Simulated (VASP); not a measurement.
Runs of VASP 6.6.1 on ThTe. The structure is that of space group P4_2/mmc (No. 131), or close to it. The cells are those of the table. 

```csv
cell,gap on the mesh (eV),pressure (GPa),relaxed volume (Å³/atom)
"relaxed from a = 3.834, b = 3.834, c = 9.783 Å, 4 atoms",none,-0.9,-
"relaxed from a = 3.872, b = 3.872, c = 9.779 Å, 4 atoms",none,-1.7,-
"relaxed from a = 3.824, b = 3.824, c = 9.714 Å, 4 atoms",none,-0.3,(a)
"relaxed from a = 3.816, b = 3.816, c = 9.731 Å, 4 atoms",none,-0.2,35.43
```

Alike in all rows: task relaxation of shape and atoms at fixed volume; level LDA; potentials or basis VASP PAW LDA potentials, release 64 (Th, Te); no spin polarisation; k mesh 8 × 8 × 4; cutoff (eV) 500; smearing gaussian 0.05 eV.

Problem. Estimate the missing entries.

Solution. (a) 35.51.

Caveats: spin-orbit coupling is left out, which moves the levels of the heavy elements.

A k mesh can miss the band edges, and the runs leave out spin-orbit coupling on Te, Th.

A gap of «none» marks levels without a gap at the run's occupations.

Run times: 4 timed runs behind this (LDA cell relaxation; inputs of 4 atoms) needed 5.2 to 8 min of wall time each, on one MPI rank of Intel Xeon 8259CL. Launch command: `mpirun -np 1 vasp_std > vasp.out`. The hosts were shared with other jobs.
